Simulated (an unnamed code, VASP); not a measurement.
One calculation of CdI, two programs

The input INCAR:

```
SYSTEM = CdI
PREC = Accurate
ENCUT = 600
EDIFF = 1E-6
ISMEAR = 0
SIGMA = 0.1
LREAL = .FALSE.
LASPH = .TRUE.
NELM = 80
ALGO = Normal
ISIF = 3
LWAVE = .FALSE.
LCHARG = .FALSE.
GGA = PE
IBRION = 2
NSW = 80
EDIFFG = -0.01
```

File KPOINTS:

```
Automatic mesh
0
G
  12 12 6
  0 0 0
```

Contents of POSCAR:

```
CdI
1.0
    4.6879976731      0.0000000000      0.0000000000
   -2.3439988366      4.0599250778      0.0000000000
    0.0000000000      0.0000000000      7.6839561667
Cd I
2 2
Direct
    0.3333333333      0.6666666667      0.0002204788
    0.6666666667      0.3333333333      0.5002204788
    0.3333333333      0.6666666667      0.3747795212
    0.6666666667      0.3333333333      0.8747795212
```

Input for the unnamed code:

```yaml
crystal:
  lattice:
    - [4.6879976731, 0.0, 0.0]
    - [-2.3439988366, 4.0599250778, 0.0]
    - [0.0, 0.0, 7.6839561667]
  atoms:
    - { symbol: Cd, position: [0.3333333333, 0.6666666667, 0.0002204788] }
    - { symbol: Cd, position: [0.6666666667, 0.3333333333, 0.5002204788] }
    - { symbol: I, position: [0.3333333333, 0.6666666667, 0.3747795212] }
    - { symbol: I, position: [0.6666666667, 0.3333333333, 0.8747795212] }
basis:
  ecutwfc: 420
kpoints:
  mp_grid: { grid: [12, 12, 6] }
hamiltonian:
  xc: pbe
scf:
  occupations: { method: gaussian, width: 0.1 }
output:
  forces: true
  stress: true
  eigenvalues: true
relax:
  adjacent_minimum: "off"
  f_tol: 0.01
  max_steps: 60
  cell: { stress_tol: 0.1 }
```

Alike in both runs: task relaxation of cell and atoms; functional PBE; k mesh 12 × 12 × 6; occupations gaussian, width 0.1 eV; no spin polarisation.

```csv
,VASP,unnamed code
version,VASP 6.6.1,unnamed code
potentials or method,"VASP PAW PBE potentials, release 64 (Cd, I), cutoff 600 eV","scalar-relativistic, plane waves, PAW"
valence electrons in the cell,38,74
```

```tsv
	VASP	unnamed code	unnamed code less VASP
gap on the k mesh at the Fermi level, each at its own relaxed structure (eV)	none	none	-
relaxed volume (Å³/atom)	43.38	43.09	-0.285
relaxed length of the cell vector where the two differ most in proportion (Å)	4.540	4.514	-0.0262
```

A gap of «none» marks a metal or a gap that the smearing closes. VASP's potentials hold 38 valence electrons a cell and the unnamed code's 74, so a difference there can come from the potentials and not from the codes.

Neither program's run includes spin-orbit coupling. Noted on VASP's run: the volume moved by over 15 %.

How long it took:

|  | unnamed code | VASP |
| --- | --- | --- |
| wall time | 19 min | not given |
| run on | 1 thread | 1 core |
| processor | Arm Neoverse V1 | Intel Xeon 6975P-C (Granite Rapids) |
| launch command | `dft run input.yaml --threads 1 --pin off --max-ram 2560MiB --backend cpu --events-out ev --progress --plain --runs-dir out` | `mpirun -np 1 vasp_std > vasp.out` |

Each time is that of a single run on a host shared with other jobs, which can slow it. The unnamed code's time covers its whole relaxation, of 18 steps. The unnamed code was a development build. These times show the scale of the cost.
